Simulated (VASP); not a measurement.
# ThSi3 (Pm-3m) in VASP: further runs

Runs on ThSi3. Level: PBE. Tasks: single point.

Everything below comes from runs of VASP 6.6.1. Logs are shortened: lines on timing, memory, paths and dates and some standing lists are left out, and cuts for length are marked.

## (1) The cell of the first run

It takes space group Pm-3m (No. 221, cubic). The conventional cell has a = 4.256 Å, b = 4.256 Å, c = 4.256 Å, α = 90.00°, β = 90.00°, γ = 90.00°. Within 4.0 Å of Th (site symmetry m-3m) lie 12 Si at 3.01 Å. Si (site symmetry 4/mmm) has 4 Th at 3.01 Å and 8 Si at 3.01 Å within 4.0 Å.

## (2) Single point, PBE

Contents of INCAR:

```
SYSTEM = ThSi3
PREC = Accurate
ENCUT = 500
EDIFF = 1E-6
ISMEAR = 0
SIGMA = 0.1
LREAL = .FALSE.
LASPH = .TRUE.
NELM = 200
ALGO = Normal
ISIF = 2
LWAVE = .FALSE.
LCHARG = .FALSE.
GGA = PE
NBANDS = 20
GGA_COMPAT = .FALSE.
LMAXMIX = 6
```

Contents of KPOINTS:

```
Automatic mesh
0
G
  8 8 8
  0 0 0
```

Contents of POSCAR:

```
ThSi3
1.0
    4.2559091416      0.0000000000      0.0000000000
    0.0000000000      4.2559091416      0.0000000000
    0.0000000000      0.0000000000      4.2559091416
Th Si
1 3
Direct
    0.0000000000      0.0000000000      0.0000000000
    0.5000000000      0.5000000000      0.0000000000
    0.5000000000      0.0000000000      0.5000000000
    0.0000000000      0.5000000000      0.5000000000
```

Potentials or basis: VASP PAW PBE potentials, release 64 (Th, Si).

Run with:

```sh
cat potpaw_PBE.64/Th/POTCAR potpaw_PBE.64/Si/POTCAR > POTCAR
mpirun -np 1 vasp_std > vasp.out
```

OUTCAR:

```text
SYSTEM = ThSi3
   PREC = Accurate
   ENCUT = 500
   EDIFF = 1E-6
   ISMEAR = 0
   LREAL = .FALSE.
   LASPH = .TRUE.
   NELM = 200
   ISIF = 2
   GGA = PE

 ion  position               nearest neighbor table
   1  0.000  0.000  0.000-   2 3.01   3 3.01   4 3.01   3 3.01   4 3.01   2 3.01   4 3.01   4 3.01
                             2 3.01   3 3.01   3 3.01   2 3.01
   2  0.500  0.500  0.000-   1 3.01   3 3.01   4 3.01   3 3.01   4 3.01   1 3.01   3 3.01   3 3.01
                             1 3.01   4 3.01   4 3.01   1 3.01
   3  0.500  0.000  0.500-   1 3.01   2 3.01   4 3.01   1 3.01   2 3.01   2 3.01   4 3.01   2 3.01
                             1 3.01   4 3.01   1 3.01   4 3.01
   4  0.000  0.500  0.500-   1 3.01   2 3.01   3 3.01   1 3.01   2 3.01   1 3.01   3 3.01   1 3.01
                             2 3.01   3 3.01   2 3.01   3 3.01

  LATTYP: Found a simple cubic cell.
 ALAT       =     4.2559091416

  Lattice vectors:

 A1 = (   4.2559091416,   0.0000000000,   0.0000000000)
 A2 = (   0.0000000000,   4.2559091416,   0.0000000000)
 A3 = (   0.0000000000,   0.0000000000,   4.2559091416)

Analysis of symmetry for initial positions (statically):
=====================================================================
 Subroutine PRICEL returns:
 Original cell was already a primitive cell.

 Routine SETGRP: Setting up the symmetry group for a
 simple cubic supercell.

 Subroutine GETGRP returns: Found 48 space group operations
 (whereof 48 operations were pure point group operations)
 out of a pool of 48 trial point group operations.

The static configuration has the point symmetry O_h .

Analysis of symmetry for dynamics (positions and initial velocities):
=====================================================================
 Subroutine PRICEL returns:
 Original cell was already a primitive cell.

 Routine SETGRP: Setting up the symmetry group for a
 simple cubic supercell.

 Subroutine GETGRP returns: Found 48 space group operations
 (whereof 48 operations were pure point group operations)
 out of a pool of 48 trial point group operations.

The dynamic configuration has the point symmetry O_h .

 Subroutine INISYM returns: Found 48 space group operations
 (whereof 48 operations are pure point group operations),
 and found     1 'primitive' translations

----------------------------------------------------------------------------------------

                                     Primitive cell

  volume of cell :      77.0863

  direct lattice vectors                    reciprocal lattice vectors
     4.255909142  0.000000000  0.000000000     0.234967422  0.000000000  0.000000000
     0.000000000  4.255909142  0.000000000     0.000000000  0.234967422  0.000000000
     0.000000000  0.000000000  4.255909142     0.000000000  0.000000000  0.234967422

  length of vectors
     4.255909142  4.255909142  4.255909142     0.234967422  0.234967422  0.234967422

  position of ions in fractional coordinates (direct lattice)
     0.000000000  0.000000000  0.000000000
     0.500000000  0.500000000  0.000000000
     0.500000000  0.000000000  0.500000000
     0.000000000  0.500000000  0.500000000

  ion indices of the primitive-cell ions
   primitive index   ion index
                 1           1
                 2           2
                 3           3
                 4           4

----------------------------------------------------------------------------------------

 KPOINTS: Automatic mesh

Automatic generation of k-mesh.
 Grid dimensions read from file:
 generate k-points for:    8    8    8

 Generating k-lattice:

  Cartesian coordinates                     Fractional coordinates (reciprocal lattice)
     0.029370928  0.000000000  0.000000000     0.125000000  0.000000000  0.000000000
     0.000000000  0.029370928  0.000000000     0.000000000  0.125000000  0.000000000
     0.000000000  0.000000000  0.029370928     0.000000000  0.000000000  0.125000000

  Length of vectors
     0.029370928  0.029370928  0.029370928

  Shift w.r.t. Gamma in fractional coordinates (k-lattice)
     0.000000000  0.000000000  0.000000000

 Subroutine IBZKPT returns following result:
 ===========================================

 Found     35 irreducible k-points:

 Following reciprocal coordinates:
            Coordinates               Weight
  0.000000  0.000000  0.000000      1.000000
  0.125000  0.000000  0.000000      6.000000
  0.250000  0.000000  0.000000      6.000000
  0.375000  0.000000  0.000000      6.000000
  0.500000  0.000000  0.000000      3.000000
  0.125000  0.125000  0.000000     12.000000
[... 16 lines left out ...]
  0.375000  0.375000  0.125000     24.000000
  0.500000  0.375000  0.125000     24.000000
 [... further k-points ...]
   k-points           NKPTS =     35   k-points in BZ     NKDIM =     35   number of bands    NBANDS=     20
   number of dos      NEDOS =    301   number of ions     NIONS =      4
   total plane-waves  NPLWV =  32768
   dimension x,y,z NGX =    32 NGY =   32 NGZ =   32
   dimension x,y,z NGXF=    64 NGYF=   64 NGZF=   64
   ions per type =               1   3
   NGX,Y,Z   is equivalent  to a cutoff of  12.50, 12.50, 12.50 a.u.
   NGXF,Y,Z  is equivalent  to a cutoff of  25.00, 25.00, 25.00 a.u.
 SYSTEM =  ThSi3
   PREC   = accura    normal or accurate (medium, high low for compatibility)
   ISTART =      0    job   : 0-new  1-cont  2-samecut
   ICHARG =      2    charge: 1-file 2-atom 10-const
   ISPIN  =      1    spin polarized calculation?
   LNONCOLLINEAR =      F non collinear calculations
   LSORBIT =      F    spin-orbit coupling
   LASPH  =      T    aspherical Exc in radial PAW
   ENCUT  =  500.0 eV  36.75 Ry    6.06 a.u.   7.76  7.76  7.76*2*pi/ulx,y,z
   NELM   =    200;   NELMIN=  2; NELMDL= -5     # of ELM steps
   EDIFF  = 0.1E-05   stopping-criterion for ELM
   LREAL  =      F    real-space projection
   EDIFFG = 0.1E-04   stopping-criterion for IOM
   NSW    =      0    number of steps for IOM
   IBRION =     -1    ionic relax: 0-MD 1-quasi-New 2-CG
   NFREE  =      0    steps in history (QN), initial steepest desc. (CG)
   ISIF   =      2    stress and relaxation
   ISYM   =      2    0-nonsym 1-usesym 2-fastsym
   POTIM  = 0.5000    time-step for ionic-motion
   TEBEG  =    0.0;   TEEND  =   0.0 temperature during run
   PSTRESS=    0.0 pullay stress
   NELECT =      24.0000    total number of electrons
   NUPDOWN=      -1.0000    fix difference up-down
   EMIN   =  10.00;   EMAX   =-10.00  energy-range for DOS
   EFERMI =   0.00;   METHOD = LEGACY
   ISMEAR =     0;   SIGMA  =   0.10  broadening in eV -4-tet -1-fermi 0-gaus
   EFERMI_NEDOS =   21; number of points for ismear=-14 and -15
   IALGO  =     38    algorithm
   IMIX   =      4    mixing-type and parameters
     AMIX     =   0.40;   BMIX     =  1.00
     AMIX_MAG =   1.60;   BMIX_MAG =  1.00
  volume/ion in A,a.u.               =      19.27       130.05
  Fermi-wavevector in a.u.,A,eV,Ry     =   1.109565  2.096775 16.750613  1.231135
  Thomas-Fermi vector in A             =   2.246106
   LORBIT       =      0    0 simple, 1 ext, 2 COOP (PROOUT), +10 PAW based schemes
   GGA     = PE    functional components
   LHFCALC =     F    Hartree Fock is set to
   AEXX    =    0.0000 exact exchange contribution
   IVDW    =     0    specifies the selected vdW correction
   LEPSILON=     F    determine dielectric tensor
   LRPA    =     F    only Hartree local field effects (RPA)
 non-spin polarized calculation
 Gauss-broadening in eV      SIGMA  =   0.10
  energy-cutoff  :      500.00
  volume of cell :       77.09
 maximum number of plane-waves:      1980
 NGX is ok and might be reduce to    32
   NGX = 15   NGY = 15   NGZ = 15

 number of electron      24.0000000 magnetization

 Free energy of the ion-electron system (eV)
  ---------------------------------------------------
  ext. energy  EPLUGINS =         0.00000000
  ---------------------------------------------------
  free energy    TOTEN  =       -24.80264417 eV

  energy without entropy =      -24.79026335  energy(sigma->0) =      -24.79645376

 E-fermi :   8.5460     XC(G=0): -10.9757

 val. band max:        8.5436730682   @ k =   0.2500   0.2500   0.2500
 cond. band min:       8.5632896775   @ k =   0.2500   0.2500   0.0000
 fundamental gap:      0.0196166093
 Fermi energy:         8.5459954173

 k-point     1 :       0.0000    0.0000    0.0000
  band No.  band energies     occupation
      1     -30.2376      2.00000
      2      -8.4165      2.00000
      3      -8.4165      2.00000
      4      -8.4165      2.00000
      5      -2.7287      2.00000
      6       2.8068      2.00000
[... 12 lines left out ...]
     19      11.2420      0.00000
     20      11.6052      0.00000

 k-point     2 :       0.1250    0.0000    0.0000
  band No.  band energies     occupation
      1     -30.2359      2.00000
      2      -8.5143      2.00000
      3      -8.4077      2.00000
      4      -8.4077      2.00000
      5      -2.5191      2.00000
      6       2.5697      2.00000
[... 12 lines left out ...]
     19      11.5522      0.00000
     20      11.7004      0.00000

 k-point     3 :       0.2500    0.0000    0.0000
  band No.  band energies     occupation
      1     -30.2319      2.00000
      2      -8.7329      2.00000
      3      -8.3861      2.00000
      4      -8.3861      2.00000
      5      -1.9560      2.00000
      6       1.8415      2.00000
[... 12 lines left out ...]
     19      12.2279      0.00000
     20      12.2402      0.00000

 k-point     4 :       0.3750    0.0000    0.0000
  band No.  band energies     occupation
      1     -30.2279      2.00000
      2      -8.9316      2.00000
      3      -8.3644      2.00000
      4      -8.3644      2.00000
      5      -1.1576      2.00000
      6       0.8382      2.00000
[... 429 lines left out ...]
 k-point    23 :       0.3750    0.3750    0.1250
  band No.  band energies     occupation
      1     -30.2171      2.00000
      2      -8.8141      2.00000
      3      -8.7865      2.00000
      4      -8.3884      2.00000
      5      -0.2818      2.00000
      6       1.3563      2.00000
[... 12 lines left out ...]
     19      12.0507      0.00000
     20      12.1180      0.00000

 k-point    24 :       0.5000    0.3750    0.1250
  band No.  band energies     occupation
      1     -30.2155      2.00000
      2      -8.8690      2.00000
      3      -8.7804      2.00000
      4      -8.3785      2.00000
      5      -0.1589      2.00000
      6       1.2895      2.00000
[... 12 lines left out ...]
     19      11.8088      0.00000
     20      12.1935      0.00000

 [... further k-points ...]
[... 5 lines left out ...]
  --------------------------------------------------------------------------------------
  -------------------------------------------------------------------------------------
  Total       -0.1080232     -0.1080232     -0.1080232     -0.0000000      0.0000000     -0.0000000
  in kB       -2.2451762     -2.2451762     -2.2451762     -0.0000000      0.0000000     -0.0000000
  external PRESSURE =      -2.2451762 kB  Pullay stress =       0.0000000 kB

 VOLUME and BASIS-vectors are now :
 -----------------------------------------------------------------------------
  energy-cutoff  :      500.00
  volume of cell :       77.09
      direct lattice vectors                 reciprocal lattice vectors
     4.255909142  0.000000000  0.000000000     0.234967422  0.000000000  0.000000000
     0.000000000  4.255909142  0.000000000     0.000000000  0.234967422  0.000000000
     0.000000000  0.000000000  4.255909142     0.000000000  0.000000000  0.234967422

 POSITION                                       TOTAL-FORCE (eV/Angst)
 -----------------------------------------------------------------------------------
      0.00000      0.00000      0.00000         0.000000      0.000000      0.000000
      2.12795      2.12795      0.00000         0.000000      0.000000      0.000000
      2.12795      0.00000      2.12795         0.000000      0.000000      0.000000
      0.00000      2.12795      2.12795         0.000000      0.000000      0.000000
 -----------------------------------------------------------------------------------
    total drift:                               -0.000000      0.000000     -0.000000

  FREE ENERGIE OF THE ION-ELECTRON SYSTEM (eV)
  ---------------------------------------------------
  free  energy   TOTEN  =       -24.8026441744 eV

  energy  without entropy=      -24.7902633482  energy(sigma->0) =      -24.79645376
```

It took 43 s on 1 thread of Intel Xeon 8259CL, shared host; peak memory 0.21 GiB.

Results:

```yaml
Free_energy: -24.8026 eV
Pressure: -0.2 GPa
Band_gap_on_the_k_mesh: zero (bands 12 and 13 overlap by 2.85 eV)
```

Caveat: spin-orbit coupling is left out, which moves the levels of the heavy elements.

(Part 1 of 2 ends here.)

The gap in the log of VASP goes by the Fermi energy; the results here count the filled bands.